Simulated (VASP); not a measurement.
Wanted: the native input for a VASP 6.6.1 run.

- Task: single point
- Functional: PBE
- Potentials or basis: VASP PAW PBE potentials, release 64 (Yb, B)
- Cutoff: 520 eV
- k mesh: 11 × 11 × 8
- Occupations: methfessel-paxton, width 0.1 eV
- Spin: collinear spin, ferromagnetic start
- Starting moments: [1.0, 0.0, 0.0] μB
- Dipole correction: no
- Further INCAR settings: ALGO = Normal; EDIFF = 1e-06; NBANDS = 26

The structure of YbB2 lies in POSCAR:

```
YbB2
1.0
    3.2503000000      0.0000000000      0.0000000000
   -1.6251500000      2.8148423699      0.0000000000
    0.0000000000      0.0000000000      3.7315000000
Yb B
1 2
Direct
    0.0000000000      0.0000000000      0.0000000000
    0.6666666667      0.3333333333      0.5000000000
    0.3333333333      0.6666666667      0.5000000000
```

The input as run:

INCAR

```
  PREC = Accurate
  ENCUT = 520
  EDIFF = 1E-6
  ISMEAR = 1
  SIGMA = 0.1
  LREAL = False
  LASPH = True
  NELM = 150
  ALGO = Normal
  ISIF = 2
  LWAVE = False
  LCHARG = True
  ISPIN = 2
  MAGMOM = 1 0 0
  LORBIT = 11
  LMAXMIX = 6
  GGA = PE
  LELF = True
  LVHAR = True
  NBANDS = 26
```

KPOINTS

```
regular mesh
0
Gamma
  11 11 8
```

Potentials or basis: VASP PAW PBE potentials, release 64 (Yb, B).

The run is started by

```console
$ cat potpaw_PBE.64/Yb/POTCAR potpaw_PBE.64/B/POTCAR > POTCAR
$ mpirun -np 1 vasp_std > vasp.out
```

Results of the run:

* Pressure: 2.4 GPa
* Net moment: -0.10 μB per cell
* Site moments: Yb -0.08; B -0.01 μB
* Valence electrons inside the program's atomic spheres: Yb 22.38; B 1.83

Caveat: the stress differs along the axes, from -0 to 8 GPa.

Wall time 2.7 min on 1 thread of Intel(R) Xeon(R) 6975P-C (Granite Rapids) (shared host), peak memory 0.26 GiB.
